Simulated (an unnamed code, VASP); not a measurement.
Two plane-wave programs on GaF

The input POSCAR:

```
GaF
1.0
    2.8876551000      0.0000000000      0.0000000000
    0.0000000000      2.8876551000      0.0000000000
    0.0000000000      0.0000000000      3.9161309000
Ga F
1 1
Direct
    0.0000000000      0.0000000000      0.0000000000
    0.5000000000      0.5000000000      0.5000000000
```

INCAR.step1

```
SYSTEM = GaF
PREC = Accurate
ENCUT = 580
EDIFF = 1E-5
ISMEAR = -1
SIGMA = 0.05
LREAL = .FALSE.
LASPH = .TRUE.
NELM = 120
ALGO = Normal
ISIF = 2
LWAVE = .TRUE.
GGA = PE
NBANDS = 17
GGA_COMPAT = .FALSE.
```

Contents of INCAR.step2:

```
SYSTEM = GaF
PREC = Accurate
ENCUT = 580
EDIFF = 1E-6
ISMEAR = -1
SIGMA = 0.05
LREAL = .FALSE.
LASPH = .TRUE.
NELM = 120
ALGO = Normal
ISIF = 2
LWAVE = .FALSE.
LCHARG = .TRUE.
METAGGA = R2SCAN
LHFCALC = .TRUE.
AEXX = 0.5
LMIXTAU = .TRUE.
PRECFOCK = Normal
LELF = .TRUE.
LVHAR = .TRUE.
ISTART = 1
NBANDS = 17
GGA_COMPAT = .FALSE.
```

The input KPOINTS:

```
regular mesh
0
G
  5 5 4
  0 0 0
```

The input input:

```
crystal:
  lattice:
    - [2.8876551, 0.0, 0.0]
    - [0.0, 2.8876551, 0.0]
    - [0.0, 0.0, 3.9161309]
  atoms:
    - { symbol: Ga, position: [0.0, 0.0, 0.0] }
    - { symbol: F, position: [0.5, 0.5, 0.5] }
hamiltonian:
  xc: r2scan50
  pseudopotentials: { kind: paw }
kpoints:
  mp_grid: { grid: [5, 5, 4] }
  band_path:
    path:
      - [[0.0, 0.0, 0.0], [0.0, 0.5, 0.0], [0.5, 0.5, 0.0], [0.0, 0.0, 0.0], [0.0, 0.0, 0.5], [0.0, 0.5, 0.5], [0.5, 0.5, 0.5], [0.0, 0.0, 0.5]]
      - [[0.0, 0.5, 0.0], [0.0, 0.5, 0.5]]
      - [[0.5, 0.5, 0.0], [0.5, 0.5, 0.5]]
    npoints: 4
scf:
  occupations: { method: fermi_dirac, width: 0.05 }
  n_extra_bands: 6
output:
  forces: true
  stress: true
  eigenvalues: true
  fatbands: false
  write_density: true
  write_potential: true
  elf: true
  volumetric_format: npy
```

Alike in both runs: functional r2SCAN50; k mesh 5 × 5 × 4; occupations fermi-dirac, width 0.05 eV; no spin polarisation.

```csv
,VASP,unnamed code
version,VASP 6.6.1,unnamed code
potentials or method,"VASP PAW PBE potentials, release 64 (Ga_d, F)",unnamed-code PAW
plane-wave cutoff (eV),580,500
valence electrons in the cell,20,20
task,single point,band structure
```

```tsv
	VASP	unnamed code	unnamed code less VASP
gap on the k mesh at the Fermi level (eV)	3.94	3.84	-0.107
pressure (GPa)	-6.6	-6.2	+0.41
traceless stress, the component that is largest in VASP (GPa)	-11.01	-11.21	-0.198
```

VASP's potentials were made for PBE, not for r2SCAN50.

The k mesh is coarse, so the values compare programs but aren't converged.

Cost of the runs:

|  | VASP | unnamed code |
| --- | --- | --- |
| wall time | not given | 27 s |
| run on | 1 core | 2 threads |
| processor | virtual AMD Turin | AMD EPYC 7R13 (Zen 3) |
| GPUs | none | 1 NVIDIA H100 GPU |
| launch command | `mpirun -np 1 vasp_std > vasp.out` | not recorded |

Each time is that of a single run on a shared host, so it is rough. A run may also have computed things that aren't shown. The unnamed code was a development build.
